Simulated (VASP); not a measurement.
A run of VASP 6.6.1 is set up as follows.

The input INCAR:

```
  PREC = Accurate
  ENCUT = 700
  EDIFF = 1E-6
  ISMEAR = 0
  SIGMA = 0.1
  LREAL = F
  LASPH = T
  NELM = 120
  ALGO = Normal
  ISIF = 2
  LWAVE = F
  LCHARG = F
  GGA = PE
  NBANDS = 28
  GGA_COMPAT = F
```

KPOINTS

```
Automatic mesh
0
Gamma
  12 12 4
```

File POSCAR:

```
SbO4
1.0
    3.1591870521      0.0000000000      0.0000000000
   -1.5795935261      2.7359362424      0.0000000000
    0.0000000000      0.0000000000     10.0273756941
Sb O
1 4
Direct
    0.0000000000      0.0000000000      0.5000000000
    0.0000000000      0.0000000000      0.3159353315
    0.0000000000      0.0000000000      0.6840646685
    0.3333333333      0.6666666667      0.0000000000
    0.6666666667      0.3333333333      0.0000000000
```

Potentials or basis: VASP PAW PBE potentials, release 64 (Sb_d_GW, O).

The run is started by

```bash
$ cat potpaw_PBE.64/Sb_d_GW/POTCAR potpaw_PBE.64/O/POTCAR > POTCAR
$ mpirun -np 1 vasp_std > vasp.out
```

**Question.** Predict the largest force.

**Answer.** 0.150 eV/Å.

**Question.** Predict the band gap on the k mesh.

**Answer.** Zero (an odd number of electrons rules out a gap without spin polarisation).

**Question.** Predict the pressure.

**Answer.** 0.1 GPa.

Stress tensor (GPa, compression positive):
```
-0.24  0.00  0.00
 0.00 -0.24  0.00
 0.00  0.00  0.76
```

Caveat: spin-orbit coupling is left out, which moves the levels of the heavy elements; an odd number of electrons without spin polarisation forces a metal; a magnetic or distorted state may lie lower.

Cost: the PBE single point behind this (5 atoms in its input) took 3.8 min of wall time on one MPI rank of Intel Xeon 6975P-C (Granite Rapids). The host was shared, so the time is rough.
